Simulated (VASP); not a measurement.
**ZnO (wurtzite type): single point with LDA**

The system is ZnO (wurtzite type).

```
Zn O
1.0
    -1.59328    2.75964    0.00000
     0.00000    0.00000    5.15301
     4.77983    2.75964    0.00000
Zn O
4 4
Direct
  0.50000 0.99883 0.16667
  0.00000 0.99883 0.66667
  0.00000 0.49883 0.33333
  0.50000 0.49883 0.83333
  0.50000 0.37717 0.16667
  0.00000 0.37717 0.66667
  0.00000 0.87717 0.33333
  0.50000 0.87717 0.83333
```

| Quantity | Value |
| --- | --- |
| Program | VASP 6.6.1 |
| Task | single point |
| Functional | LDA |
| Potentials or basis | VASP PAW LDA potentials, release 64 (Zn, O) |
| Cutoff | 520 eV |
| k mesh | 9 × 6 × 6 |
| Occupations | fermi-dirac, width 0.02 eV |
| Spin | no spin polarisation |
| Dipole correction | no |
| Further INCAR settings | ALGO = Normal; EDIFF = 1e-07; NBANDS = 46 |

```yaml
Pressure: 1.3 GPa
Band_gap_on_the_k_mesh: 0.81 eV
```

Levels at points of the mesh, in eV from the valence-band top:
| k point | band 32 | band 33 | band 34 | band 35 | band 36 | band 37 | band 38 | band 39 | band 40 | band 41 |
| --- | --- | --- | --- | --- | --- | --- | --- | --- | --- | --- |
| (0.00, 0.00, 0.00) | -0.86 | -0.86 | -0.11 | 0.00 | 0.00 | 0.81 | 5.30 | 5.89 | 6.77 | 7.45 |
| (0.00, 0.50, 0.00) | -1.50 | -0.43 | -0.43 | -0.43 | -0.43 | 3.50 | 3.50 | 5.64 | 5.64 | 8.58 |
| (0.00, 0.00, 0.50) | -1.62 | -0.56 | -0.56 | -0.42 | -0.42 | 3.30 | 3.30 | 7.17 | 7.17 | 8.08 |
| (0.00, 0.50, 0.50) | -1.45 | -1.01 | -1.01 | -1.01 | -1.01 | 4.81 | 4.81 | 4.81 | 4.81 | 9.51 |

It took 5.5 min on 1 thread of Intel(R) Xeon(R) Platinum 8259CL CPU @ 2.50GHz (Skylake/Cascade Lake), with other jobs on the host, peak memory 0.34 GiB.
